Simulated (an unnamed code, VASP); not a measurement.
## Two plane-wave programs on Hf3N2

```
Hf N
1.0
     1.58421    0.91464    7.64485
    -1.58421    0.91464    7.64485
     0.00000   -1.82928    7.64485
Hf N
3 2
Cartesian
  0.0000 0.0000 17.8586
  0.0000 0.0000 5.0759
  0.0000 0.0000 0.0000
  0.0000 0.0000 14.0099
  0.0000 0.0000 8.9247
```

Alike in both runs: functional LDA; k mesh 12 × 12 × 12; occupations fermi-dirac, width 0.15 eV; no spin polarisation.

The unnamed code relaxed the structure, and its values are those at the end. VASP's run is a single point on that final structure, the one shown.

|  | VASP | unnamed code |
| --- | --- | --- |
| version | VASP 6.6.1 | unnamed code |
| potentials or method | VASP PAW LDA potentials, release 64 (Hf_pv, N) | scalar-relativistic, plane waves, PAW |
| plane-wave cutoff (eV) | 520 | 420 |
| valence electrons in the cell | 40 | 88 |

VASP gave:

```
gap on the k mesh at the Fermi level (eV) : none
pressure (GPa)                            : -0.5
rms of the force components (eV/Å)        : 0.031
```

**Question.** Which values does the unnamed code return?

**Answer.** gap on the k mesh at the Fermi level (eV): none; pressure (GPa): 0.0; rms of the force components (eV/Å): 0.000.

LDA's correlation is that of Perdew and Zunger in VASP and of Perdew and Wang (1992) in the unnamed code. A gap of «none» marks a metal or a gap that the smearing closes. VASP's potentials hold 40 valence electrons a cell and the unnamed code's 88, so a difference there can come from the potentials and not from the codes.

Neither program's run includes spin-orbit coupling.

Run times:

- unnamed code: 82 s of wall time on 2 threads of an Intel Xeon 6975P-C (Granite Rapids), started by `dft run input.yaml --threads 2 --pin off --max-ram 6144MiB --backend cpu --events-out ev --progress --plain --runs-dir out`.

Each time is that of a single run on a shared host, so it is rough. The unnamed code's time covers its whole relaxation, of 8 steps. The unnamed code was a development build.
